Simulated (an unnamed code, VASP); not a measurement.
## Two plane-wave programs on Ta2N

```
Ta N
1.0
     3.06124    0.00000    0.00000
    -1.53062    2.65111    0.00000
     0.00000    0.00000    4.78855
Ta N
2 1
Direct
  0.66667 0.33333 0.74650
  0.33333 0.66667 0.25350
  0.00000 0.00000 0.00000
```

Alike in both runs: functional LDA; k mesh 24 × 24 × 12; occupations gaussian, width 0.1 eV; no spin polarisation.

The unnamed code relaxed the structure, and its values are those at the end. VASP's run is a single point on that final structure, the one shown.

|  | VASP | unnamed code |
| --- | --- | --- |
| version | VASP 6.6.1 | unnamed code |
| potentials or method | VASP PAW LDA potentials, release 64 (Ta_pv, N) | scalar-relativistic, plane waves, PAW |
| plane-wave cutoff (eV) | 520 | 420 |
| valence electrons in the cell | 27 | 31 |

|  | VASP | unnamed code | unnamed code less VASP |
| --- | --- | --- | --- |
| gap on the k mesh at the Fermi level (eV) | none | none | - |
| pressure (GPa) | 1.6 | 0.0 | -1.56 |
| rms of the force components (eV/Å) | 0.024 | 0.000 | -0.0235 |

The unnamed code warns that its potentials were made for another functional, while VASP's fit it. LDA's correlation is that of Perdew and Zunger in VASP and of Perdew and Wang (1992) in the unnamed code. A gap of «none» marks a metal or a gap that the smearing closes. VASP's potentials hold 27 valence electrons a cell and the unnamed code's 31, so a difference there can come from the potentials and not from the codes.

Neither program's run includes spin-orbit coupling.

How long it took:

|  | unnamed code | VASP |
| --- | --- | --- |
| wall time | 48 s | not given |
| run on | 4 threads | 1 core |
| processor | Arm Neoverse V1 | AMD EPYC 9R45 (Zen 5) |
| launch command | `dft run input.yaml --threads 4 --pin off --max-ram 10240MiB --backend cpu --events-out ev --progress --plain --runs-dir out` | `mpirun -np 1 vasp_std > vasp.out` |

Each time is that of a single run on a shared host, so it is rough. The unnamed code's time covers its whole relaxation, of 7 steps. The unnamed code was a development build.
